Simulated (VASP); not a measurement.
# TlCl: G0W0 quasiparticle levels with PBE

Crystal: TlCl.

```
CELL_PARAMETERS angstrom
3.79363 0.00000 0.00000
0.00000 3.79363 0.00000
0.00000 0.00000 3.79363
ATOMIC_POSITIONS crystal
Tl 0.00000 0.00000 0.00000
Cl 0.50000 0.50000 0.50000
```

| Property | Result |
| --- | --- |
| Program | VASP 6.6.1 |
| Task | G0W0 quasiparticle levels |
| Functional | PBE |
| Potentials or basis | VASP PAW PBE potentials, release 64 (Tl_d_GW, Cl_GW) |
| Cutoff | 500 eV |
| k mesh | 4 × 4 × 4 |
| Occupations | gaussian, width 0.01 eV |
| Spin | no spin polarisation |
| Dipole correction | no |
| GW scheme | G0W0 |
| GW iterations | 1 |
| Cutoff of the response function | 150 |
| Frequency points | 96 |
| Empty bands | 72 |
| Further INCAR settings | ALGO = EVGW0; EDIFF = 1e-08; NBANDS = 83 |

```yaml
Quasiparticle_gap: 2.99 eV
Least_direct_quasiparticle_gap: 2.99 eV
Band_gap_of_the_starting_levels_on_the_mesh: 1.99 eV
Least_direct_gap_of_the_starting_levels_on_the_mesh: 1.99 eV
```

It took 4.3 min on 1 thread of Intel(R) Xeon(R) Platinum 8488C (Sapphire Rapids), on a shared host, peak memory 0.67 GiB.

Caveat: the k points lie up to 0.41 Å⁻¹ apart; bands, screening cutoff and mesh are small and nothing is extrapolated, so the quasiparticle values aren't converged; spin-orbit coupling is left out, which moves the levels of the heavy elements.
